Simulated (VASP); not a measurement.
A run of VASP 6.6.1 is set up as follows.

The input INCAR:

```
SYSTEM = MgW
PREC = Accurate
ENCUT = 600
EDIFF = 1E-7
ISMEAR = 0
SIGMA = 0.2
LREAL = .FALSE.
LASPH = .TRUE.
NELM = 120
ALGO = Normal
ISIF = 3
LWAVE = .FALSE.
LCHARG = .FALSE.
GGA = PE
IBRION = 2
NSW = 36
EDIFFG = -0.08
GGA_COMPAT = .FALSE.
NELMIN = 4
```

Contents of KPOINTS:

```
Automatic mesh
0
G
  5 5 8
  0 0 0
```

POSCAR

```
MgW
1.0
    4.0818425100      0.0000000000      0.0000000000
    0.0000000000      4.0818425100      0.0000000000
    0.0000000000      0.0000000000      2.3769724000
Mg W
1 1
Direct
    0.0000000000      0.0000000000      0.0000000000
    0.5000000000      0.5000000000      0.0000000000
```

Potentials or basis: VASP PAW PBE potentials, release 64 (Mg, W_sv).

The run is started by

```bash
$ cat potpaw_PBE.64/Mg/POTCAR potpaw_PBE.64/W_sv/POTCAR > POTCAR
$ mpirun -np 1 vasp_std > vasp.out
```

Q: Estimate the relaxed volume.

A: 19.55 Å³/atom.

Q: What does it give for the band gap on the k mesh?

A: Zero (bands 8 and 9 overlap by 1.34 eV).

Q: What does it give for the space group after relaxing (to 0.1 Å)?

A: P4/mmm (No. 123).

Final structure:
```
Mg W
1.0
     3.85788    0.00000    0.00000
     0.00000    3.85788    0.00000
     0.00000    0.00000    2.62711
Mg W
1 1
Direct
  0.00000 0.00000 0.00000
  0.50000 0.50000 0.00000
```

Caveat: spin-orbit coupling is left out, which moves the levels of the heavy elements.

Timing: the PBE cell relaxation behind this (2 atoms in its input) took 2.3 min (wall time) on one MPI rank of Intel Xeon 8481C. The host was shared with other jobs.
